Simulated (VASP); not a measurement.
# Ni (Fm-3m) in VASP: single point with PBE

Aim: the single point of Ni with PBE.

All numbers are computed with VASP 6.6.1; they aren't measurements. Logs are shortened: lines on timing, memory, paths and dates and some standing lists are left out, and cuts for length are marked.

### Step 1. The cell of the first run

It takes space group Fm-3m (No. 225, cubic). The conventional cell has a = 3.533 Å, b = 3.533 Å, c = 3.533 Å, α = 90.00°, β = 90.00°, γ = 90.00°. Ni (site symmetry m-3m) has 12 Ni at 2.50 Å within 3.3 Å.

### Step 2. Single point, PBE

INCAR

```
ALGO     = Normal         # electronic algorithm
EDIFF    = 1E-7           # SCF threshold, eV
ENCUT    = 520            # plane-wave cutoff, eV
GGA      = PE             # functional
ISIF     = 2              # what is computed and relaxed
ISMEAR   = -1             # smearing method
ISYM     = 0            
LASPH    = True           # aspherical terms in the spheres
LCHARG   = False          # write CHGCAR
LREAL    = False          # projectors in reciprocal space
LWAVE    = False          # write WAVECAR
NBANDS   = 17             # bands
NELM     = 80             # most SCF steps
PREC     = Accurate       # precision mode
SIGMA    = 0.05           # smearing width, eV
```

KPOINTS

```
k-points
0
Gamma
  8 14 12
```

POSCAR

```
Ni
1.0
   -1.7666800000     -3.5333600000     -1.7666800000
   -1.7666800000      0.0000000000     -1.7666800000
    1.7666800000      0.0000000000     -1.7666800000
Ni
2
Direct
    0.0000000000      0.0000000000      0.0000000000
    0.5000000000      0.0000000000      0.5000000000
```

Potentials or basis: VASP PAW PBE potentials, release 64 (Ni).

The run is started by

```sh
$ cat potpaw_PBE.64/Ni/POTCAR > POTCAR
$ mpirun -np 1 vasp_std > vasp.out
```

OUTCAR:

```text
EDIFF = 1E-7
   ENCUT = 520
   GGA = PE
   ISIF = 2
   ISMEAR = -1
   ISYM = 0
   LASPH = True
   LREAL = False
   NELM = 80
   PREC = Accurate

 ion  position               nearest neighbor table
   1  0.000  0.000  0.000-   2 2.50   2 2.50   2 2.50   2 2.50   2 2.50   2 2.50   2 2.50   2 2.50

   2  0.500  0.000  0.500-   1 2.50   1 2.50   1 2.50   1 2.50   1 2.50   1 2.50   1 2.50   1 2.50

IMPORTANT INFORMATION: All symmetrisations will be switched off!
NOSYMM: (Re-)initialisation of all symmetry stuff for point group C_1.

----------------------------------------------------------------------------------------

                                     Primitive cell

  volume of cell :      22.0564

  direct lattice vectors                    reciprocal lattice vectors
    -1.766680000 -3.533360000 -1.766680000     0.000000000 -0.283016732  0.000000000
    -1.766680000  0.000000000 -1.766680000    -0.283016732  0.283016732 -0.283016732
     1.766680000  0.000000000 -1.766680000     0.283016732  0.000000000 -0.283016732

  length of vectors
     4.327464539  2.498462816  2.498462816     0.283016732  0.490199359  0.400246101

  position of ions in fractional coordinates (direct lattice)
     0.000000000  0.000000000  0.000000000
     0.500000000  0.000000000  0.500000000

  ion indices of the primitive-cell ions
   primitive index   ion index
                 1           1
                 2           2

----------------------------------------------------------------------------------------

 KPOINTS: k-points

Automatic generation of k-mesh.
 Grid dimensions read from file:
 generate k-points for:    8   14   12

 Generating k-lattice:

  Cartesian coordinates                     Fractional coordinates (reciprocal lattice)
     0.000000000 -0.035377091  0.000000000     0.125000000  0.000000000  0.000000000
    -0.020215481  0.020215481 -0.020215481     0.000000000  0.071428571  0.000000000
     0.023584728  0.000000000 -0.023584728     0.000000000  0.000000000  0.083333333

  Length of vectors
     0.035377091  0.035014240  0.033353842

  Shift w.r.t. Gamma in fractional coordinates (k-lattice)
     0.000000000  0.000000000  0.000000000

 -----------------------------------------------------------------------------
|                                                                             |
|           W    W    AA    RRRRR   N    N  II  N    N   GGGG   !!!           |
|           W    W   A  A   R    R  NN   N  II  NN   N  G    G  !!!           |
|           W    W  A    A  R    R  N N  N  II  N N  N  G       !!!           |
|           W WW W  AAAAAA  RRRRR   N  N N  II  N  N N  G  GGG   !            |
[... 68 lines left out ...]
   EDIFFG = 0.1E-05   stopping-criterion for IOM
   NSW    =      0    number of steps for IOM
   IBRION =     -1    ionic relax: 0-MD 1-quasi-New 2-CG
   NFREE  =      0    steps in history (QN), initial steepest desc. (CG)
   ISIF   =      2    stress and relaxation
   ISYM   =      0    0-nonsym 1-usesym 2-fastsym
   POTIM  = 0.5000    time-step for ionic-motion
   TEBEG  =    0.0;   TEEND  =   0.0 temperature during run
   PSTRESS=    0.0 pullay stress
   NELECT =      20.0000    total number of electrons
   NUPDOWN=      -1.0000    fix difference up-down
   EMIN   =  10.00;   EMAX   =-10.00  energy-range for DOS
   EFERMI =   0.00;   METHOD = LEGACY
   ISMEAR =    -1;   SIGMA  =   0.05  broadening in eV -4-tet -1-fermi 0-gaus
   EFERMI_NEDOS =   21; number of points for ismear=-14 and -15
   IALGO  =     38    algorithm
   IMIX   =      4    mixing-type and parameters
     AMIX     =   0.40;   BMIX     =  1.00
     AMIX_MAG =   1.60;   BMIX_MAG =  1.00
  volume/ion in A,a.u.               =      11.03        74.42
  Fermi-wavevector in a.u.,A,eV,Ry     =   1.584554  2.994372 34.161646  2.510810
  Thomas-Fermi vector in A             =   2.684154
   LORBIT       =      0    0 simple, 1 ext, 2 COOP (PROOUT), +10 PAW based schemes
   GGA     = PE    functional components
   LHFCALC =     F    Hartree Fock is set to
   AEXX    =    0.0000 exact exchange contribution
   IVDW    =     0    specifies the selected vdW correction
   LEPSILON=     F    determine dielectric tensor
   LRPA    =     F    only Hartree local field effects (RPA)
 non-spin polarized calculation
  energy-cutoff  :      520.00
  volume of cell :       22.06
 maximum number of plane-waves:       613
   NGX = 17   NGY =  9   NGZ =  9

 number of electron      19.9999988 magnetization

 Free energy of the ion-electron system (eV)
  ---------------------------------------------------
  ext. energy  EPLUGINS =         0.00000000
  ---------------------------------------------------
  free energy    TOTEN  =       -10.85293780 eV

  energy without entropy =      -10.79342644  energy(sigma->0) =      -10.82318212

 E-fermi :   8.9898     XC(G=0): -13.1742

 val. band max:        8.9886078653   @ k =   0.1250   0.5000   0.1667
 cond. band min:       8.9906481266   @ k =   0.2500   0.4286   0.3333
 fundamental gap:      0.0020402613
 Fermi energy:         8.9898166104

 k-point     1 :       0.0000    0.0000    0.0000
  band No.  band energies     occupation
      1       0.2517      2.00000
      2       4.8079      2.00000
      3       5.3880      2.00000
      4       7.1820      2.00000
      5       7.1828      2.00000
      6       7.1832      2.00000
[... 457 lines left out ...]
      4       6.8816      2.00000
      5       7.3866      2.00000
      6       7.4179      2.00000
[... 9 lines left out ...]
     16      28.5069      0.00000
     17      30.2448      0.00000

 [... further k-points ...]

------------------------ aborting loop because EDIFF is reached ----------------------------------------

  FORCE on cell =-STRESS in cart. coord.  units (eV):
  Direction    XX          YY          ZZ          XY          YZ          ZX
  --------------------------------------------------------------------------------------
  -------------------------------------------------------------------------------------
  Total       -0.4757781     -0.4837550     -0.4757785     -0.0008653     -0.0008656      0.0145281
  in kB      -34.5606105    -35.1400495    -34.5606330     -0.0628520     -0.0628789      1.0553233
  external PRESSURE =     -34.7537644 kB  Pullay stress =       0.0000000 kB

 VOLUME and BASIS-vectors are now :
 -----------------------------------------------------------------------------
  energy-cutoff  :      520.00
  volume of cell :       22.06
      direct lattice vectors                 reciprocal lattice vectors
    -1.766680000 -3.533360000 -1.766680000     0.000000000 -0.283016732  0.000000000
    -1.766680000  0.000000000 -1.766680000    -0.283016732  0.283016732 -0.283016732
     1.766680000  0.000000000 -1.766680000     0.283016732  0.000000000 -0.283016732

 POSITION                                       TOTAL-FORCE (eV/Angst)
 -----------------------------------------------------------------------------------
      0.00000      0.00000      0.00000         0.000000      0.000000     -0.000000
      0.00000     -1.76668     -1.76668        -0.000000     -0.000000      0.000000
 -----------------------------------------------------------------------------------
    total drift:                                0.000000     -0.000000      0.000000

  FREE ENERGIE OF THE ION-ELECTRON SYSTEM (eV)
  ---------------------------------------------------
  free  energy   TOTEN  =       -10.8529378018 eV

  energy  without entropy=      -10.7934264355  energy(sigma->0) =      -10.82318212
```

OSZICAR:

```text
N       E                     dE             d eps       ncg     rms          rms(c)
DAV:   1     0.877357490864E+02    0.87736E+02   -0.93464E+03 24304   0.166E+03
DAV:   2    -0.980059889591E+01   -0.97536E+02   -0.91863E+02 23054   0.253E+02
DAV:   3    -0.129020810395E+02   -0.31015E+01   -0.30218E+01 25680   0.597E+01
DAV:   4    -0.129420835297E+02   -0.40002E-01   -0.39979E-01 29215   0.571E+00
DAV:   5    -0.129429918546E+02   -0.90832E-03   -0.90827E-03 26727   0.771E-01    0.136E+01
DAV:   6    -0.115920116940E+02    0.13510E+01   -0.11174E+01 24256   0.713E+01    0.855E+00
DAV:   7    -0.108879006591E+02    0.70411E+00   -0.23809E+00 24399   0.298E+01    0.230E+00
DAV:   8    -0.108568289582E+02    0.31072E-01   -0.16664E-02 35064   0.206E+00    0.693E-01
DAV:   9    -0.108551636297E+02    0.16653E-02   -0.62050E-03 35017   0.180E+00    0.620E-01
DAV:  10    -0.108529704604E+02    0.21932E-02   -0.43899E-03 34192   0.155E+00    0.563E-02
DAV:  11    -0.108529361838E+02    0.34277E-04   -0.20029E-04 27840   0.141E-01    0.505E-02
DAV:  12    -0.108529386877E+02   -0.25039E-05   -0.18921E-05 34247   0.625E-02    0.154E-02
DAV:  13    -0.108529375526E+02    0.11351E-05   -0.17708E-06 27963   0.189E-02    0.380E-03
DAV:  14    -0.108529377352E+02   -0.18254E-06   -0.11115E-07 12575   0.610E-03    0.997E-04
DAV:  15    -0.108529378018E+02   -0.66663E-07   -0.23159E-08 12044   0.191E-03
   1 F= -.10852938E+02 E0= -.10823182E+02  d E =-.595114E-01
```

Run time: 3.4 min. Hardware: 1 thread of AMD EPYC 7R13 (Zen 3), shared host; peak memory 0.28 GiB.

What came out:

```yaml
Free_energy: -10.8529 eV
Pressure: -3.5 GPa
Band_gap_on_the_k_mesh: zero (band 10 reaches 9.16 eV, above the bottom of band 11 at 8.47 eV)
```

Caveat: the run has no spin polarisation.
